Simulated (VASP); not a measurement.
## CsSnI3: single point with PBEsol

CsSnI3:

```
Cs Sn I
1.0
     6.29879    0.00000    0.00000
     0.00000    6.29879    0.00000
     0.00000    0.00000    6.39187
Cs Sn I
1 1 3
Cartesian
  0.0000 0.0000 0.0000
  3.1494 3.1494 3.1959
  0.0000 3.1494 3.1959
  3.1494 0.0000 3.1959
  3.1494 3.1494 0.0000
```

This cell differs from its parent crystal: strain +0.015 along x and y, +0.030 along z.

```
Program                : VASP 6.6.1
Task                   : single point
Functional             : PBEsol
Potentials or basis    : VASP PAW PBE potentials, release 64 (Cs_sv, Sn_d, I)
Cutoff                 : 520 eV
k mesh                 : 6 × 6 × 6
Occupations            : gaussian, width 0.03 eV
Spin                   : no spin polarisation
Dipole correction      : no
Further INCAR settings : ALGO = Normal; EDIFF = 1e-06; NBANDS = 30
```

```
Pressure               : -1.4 GPa
Band gap on the k mesh : 0.45 eV
```

Stress tensor (GPa, compression positive):
```
-1.23  0.00  0.00
 0.00 -1.23  0.00
 0.00  0.00 -1.60
```

Levels at points of the mesh, in eV from the valence-band top:
| k point | band 19 | band 20 | band 21 | band 22 | band 23 | band 24 | band 25 | band 26 |
| --- | --- | --- | --- | --- | --- | --- | --- | --- |
| (0.00, 0.00, 0.00) | -1.95 | -1.83 | -1.83 | -1.82 | 2.35 | 3.41 | 3.44 | 3.74 |
| (0.50, 0.00, 0.00) | -2.10 | -1.93 | -1.93 | -1.34 | 1.25 | 3.85 | 4.07 | 4.08 |
| (0.50, 0.50, 0.00) | -2.25 | -2.19 | -1.41 | -0.62 | 0.92 | 0.92 | 3.78 | 4.38 |
| (0.00, 0.00, 0.50) | -2.10 | -1.92 | -1.92 | -1.43 | 1.23 | 3.79 | 4.06 | 4.36 |
| (0.50, 0.00, 0.50) | -2.22 | -2.18 | -1.44 | -0.71 | 0.90 | 0.97 | 4.04 | 4.39 |
| (0.50, 0.50, 0.50) | -1.42 | -1.42 | -1.40 | 0.00 | 0.45 | 0.53 | 0.53 | 3.23 |

It took 3.1 min on 1 thread of AMD EPYC 7R13 Processor (Zen 3), on a shared host, peak memory 0.49 GiB.

Caveat: the cell differs from its parent crystal (strain +0.015 along x and y, +0.030 along z); semilocal functionals underestimate gaps, and a narrow one can read as zero; the PAW data sets were made with another functional, which shifts forces and pressure a little; spin-orbit coupling is left out, which moves the levels of the heavy elements. A k mesh can miss the band edges.
